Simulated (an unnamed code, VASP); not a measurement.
**One calculation of LiNbO3, two programs**

```
CELL_PARAMETERS angstrom
2.42870 1.40221 4.44520
-2.42870 1.40221 4.44520
0.00000 -2.80442 4.44520
ATOMIC_POSITIONS crystal
Li 0.25000 0.25000 0.25000
Li 0.75000 0.75000 0.75000
Nb 0.00000 0.00000 0.00000
Nb 0.50000 0.50000 0.50000
O 0.13034 0.36966 0.75000
O 0.75000 0.13034 0.36966
O 0.36966 0.75000 0.13034
O 0.86966 0.63034 0.25000
O 0.25000 0.86966 0.63034
O 0.63034 0.25000 0.86966
```

Alike in both runs: task single point; functional PBE; k mesh 6 × 6 × 6; occupations gaussian, width 0.05 eV; no spin polarisation.

```csv
,VASP,unnamed code
version,VASP 6.6.1,unnamed code
potentials or method,"VASP PAW PBE potentials, release 64 (Li_sv, Nb_sv, O)","scalar-relativistic, plane waves, PAW"
plane-wave cutoff (eV),520,520
valence electrons in the cell,68,68
```

|  | VASP | unnamed code | unnamed code less VASP |
| --- | --- | --- | --- |
| gap on the k mesh at the Fermi level (eV) | 3.03 | 3.06 | +0.026 |
| least direct gap on the mesh (eV) | 3.14 | 3.15 | +0.011 |
| rms of the force components (eV/Å) | 0.771 | 0.794 | +0.0229 |

Atom by atom the forces differ by 0.023 eV/Å (rms over components).

Noted on VASP's run: the cutoff is under 1.25 times that of the potentials, so the pressure is a little rough.

How long it took:

- unnamed code: 10 s of wall time on 2 threads of an Arm Neoverse N1, started by `dft run input.yaml --threads 2 --pin off --max-ram 4096MiB --backend cpu --events-out ev --progress --plain --runs-dir out`.

Each run was timed once on a shared host, so it is rough. A run may also have computed things that aren't shown. The unnamed code was a development build. These times show the scale of the cost.
